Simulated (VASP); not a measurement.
## KCdCO3F: single point with PBE

The system is KCdCO3F.

```
CELL_PARAMETERS angstrom
5.23719 -0.00375 0.11200
-2.60610 4.53601 -0.08651
-0.09856 0.03564 4.51645
ATOMIC_POSITIONS crystal
K 0.99870 0.99056 0.00467
Cd 0.66543 0.32417 0.50467
C 0.33167 0.65714 0.50466
O 0.26523 0.38294 0.50447
O 0.12435 0.72403 0.50463
O 0.60555 0.86435 0.50487
F 0.66655 0.32444 0.00469
```

```yaml
Program: VASP 6.6.1
Task: single point
Functional: PBE
Potentials_or_basis: VASP PAW PBE potentials, release 64 (K_sv, Cd, C, O, F)
Cutoff: 520 eV
k_mesh: 4 × 4 × 4
Occupations: gaussian, width 0.1 eV
Spin: no spin polarisation
```

The pressure is 0.8 GPa, the largest force is 0.234 eV/Å and the band gap on the k mesh is 3.06 eV (least direct gap 3.75 eV).

Forces on the atoms (eV/Å):
```
K   -0.002  0.000  0.000
Cd   0.002  0.002  0.001
C    0.000  0.005  0.000
O    0.027 -0.233  0.002
O   -0.200  0.087 -0.005
O    0.175  0.138  0.003
F   -0.001  0.000 -0.001
```

Stress tensor (GPa, compression positive):
```
 0.90 -0.02  0.01
-0.02  0.96 -0.02
 0.01 -0.02  0.57
```

Levels at points of the mesh, in eV from the valence-band top:
```csv
k point,band 21,band 22,band 23,band 24,band 25,band 26,band 27,band 28,band 29,band 30
"(0.00, 0.00, 0.00)",-1.35,-1.34,-1.22,-1.22,-0.69,3.06,5.92,6.86,8.89,8.90
"(0.50, 0.00, 0.00)",-2.26,-1.62,-1.23,-1.19,-0.02,4.66,5.98,6.32,8.42,9.23
"(0.00, 0.50, 0.00)",-2.26,-1.62,-1.23,-1.19,-0.01,4.65,5.98,6.32,8.41,9.22
"(0.50, 0.50, 0.00)",-2.26,-1.62,-1.23,-1.19,-0.01,4.66,5.98,6.32,8.41,9.23
"(0.00, 0.00, 0.50)",-1.50,-1.49,-1.18,-1.18,0.00,5.05,5.22,6.69,8.96,8.96
"(0.50, 0.00, 0.50)",-1.90,-1.41,-1.19,-0.87,-0.01,6.01,6.02,7.37,8.14,8.42
"(0.00, 0.50, 0.50)",-1.91,-1.41,-1.19,-0.87,0.00,6.01,6.03,7.36,8.14,8.42
"(0.50, 0.50, 0.50)",-1.90,-1.41,-1.19,-0.87,0.00,6.01,6.03,7.36,8.14,8.42
```

It took 80 s on 1 thread of AMD EPYC 9R45 96-Core Processor (Zen 5), on a shared host, peak memory 0.28 GiB.

A k mesh can miss the band edges.
